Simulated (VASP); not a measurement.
A run of VASP 6.6.1 is set up as follows.

Contents of INCAR:

```
ALGO     = Normal         # electronic algorithm
EDIFF    = 1E-7           # SCF threshold, eV
ENCUT    = 520            # plane-wave cutoff, eV
GGA      = PE             # functional
ISIF     = 2              # what is computed and relaxed
ISMEAR   = 0              # smearing method
ISPIN    = 2              # spin polarisation
LASPH    = T              # aspherical terms in the spheres
LCHARG   = T              # write CHGCAR
LELF     = T              # ELF
LMAXMIX  = 4              # l up to which the mixer works
LORBIT   = 11             # projections on sites
LREAL    = F              # projectors in reciprocal space
LVHAR    = T            
LWAVE    = F              # write WAVECAR
MAGMOM   = 0 0 1.19 1.19  # initial moments
NBANDS   = 30             # bands
NELM     = 150            # most SCF steps
PREC     = Accurate       # precision mode
SIGMA    = 0.1            # smearing width, eV
```

The input KPOINTS:

```
k-points
0
Gamma
  12 12 12
```

The input POSCAR:

```
KIr
1.0
    0.0000000000      3.5255241981      3.5255241981
    3.5255241981      0.0000000000      3.5255241981
    3.5255241981      3.5255241981      0.0000000000
K Ir
2 2
Direct
    0.2500000000      0.2500000000      0.2500000000
    0.0000000000      0.0000000000      0.0000000000
    0.5000000000      0.5000000000      0.5000000000
    0.7500000000      0.7500000000      0.7500000000
```

Potentials or basis: VASP PAW PBE potentials, release 64 (K_sv, Ir).

Launch:

```console
$ cat potpaw_PBE.64/K_sv/POTCAR potpaw_PBE.64/Ir/POTCAR > POTCAR
$ mpirun -np 1 vasp_std > vasp.out
```

Q: What does it give for the site moments?

A: K +0.01; Ir +1.30 μB.

Q: What does it give for the net moment?

A: 2.74 μB per cell.

Q: What does it give for the pressure?

A: 0.2 GPa.

The PBE single point behind this (4 atoms in its input) took 8.5 min of wall time on one MPI rank of Intel Xeon Platinum 8259CL (Skylake/Cascade Lake). The host was shared with other jobs, which can slow a run.
